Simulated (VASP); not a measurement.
Wanted: the native input for a VASP 6.6.1 run.

| Item | Value |
| --- | --- |
| Task | single point |
| Functional | PBE |
| Potentials or basis | VASP PAW PBE potentials, release 64 (Ti_sv, Si, Mo_sv) |
| Cutoff | 500 eV |
| k mesh | 5 × 5 × 2 |
| Occupations | gaussian, width 0.2 eV |
| Spin | no spin polarisation |
| Dipole correction | no |
| Further INCAR settings | ALGO = Normal; EDIFF = 1e-06; NBANDS = 48 |

The structure of Ti5SiMo lies in POSCAR:

```
Ti5SiMo
1.0
    5.2612966440      0.0000000000      0.0000000000
   -2.6306483220      4.5564165506      0.0000000000
    0.0000000000      0.0000000000      4.8552451612
Ti Si Mo
5 1 1
Direct
    0.5000000000      0.0000000000      0.0000000000
    0.0000000000      0.5000000000      0.0000000000
    0.5000000000      0.5000000000      0.0000000000
    0.3333333333      0.6666666667      0.5000000000
    0.6666666667      0.3333333333      0.5000000000
    0.0000000000      0.0000000000      0.0000000000
    0.0000000000      0.0000000000      0.5000000000
```

The cell was generated, and may not be a known phase.

One way to write it, as run:

INCAR

```
PREC = Accurate
ENCUT = 500
EDIFF = 1E-6
ISMEAR = 0
SIGMA = 0.2
LREAL = F
LASPH = T
NELM = 120
ALGO = Normal
ISIF = 2
LWAVE = F
LCHARG = F
GGA = PE
NBANDS = 48
GGA_COMPAT = F
```

KPOINTS

```
regular mesh
0
Gamma
  5 5 2
```

Potentials or basis: VASP PAW PBE potentials, release 64 (Ti_sv, Si, Mo_sv).

The run is started by

```sh
$ cat potpaw_PBE.64/Ti_sv/POTCAR potpaw_PBE.64/Si/POTCAR potpaw_PBE.64/Mo_sv/POTCAR > POTCAR
$ mpirun -np 1 vasp_std > vasp.out
```

Results of the run:

The pressure is -0.5 GPa. The band gap on the k mesh is zero (bands 39 and 40 overlap by 0.22 eV).

Caveat: the k points lie up to 0.65 Å⁻¹ apart.

It took 94 s on 1 thread of Intel Xeon 8481C (shared host), peak memory 0.25 GiB.
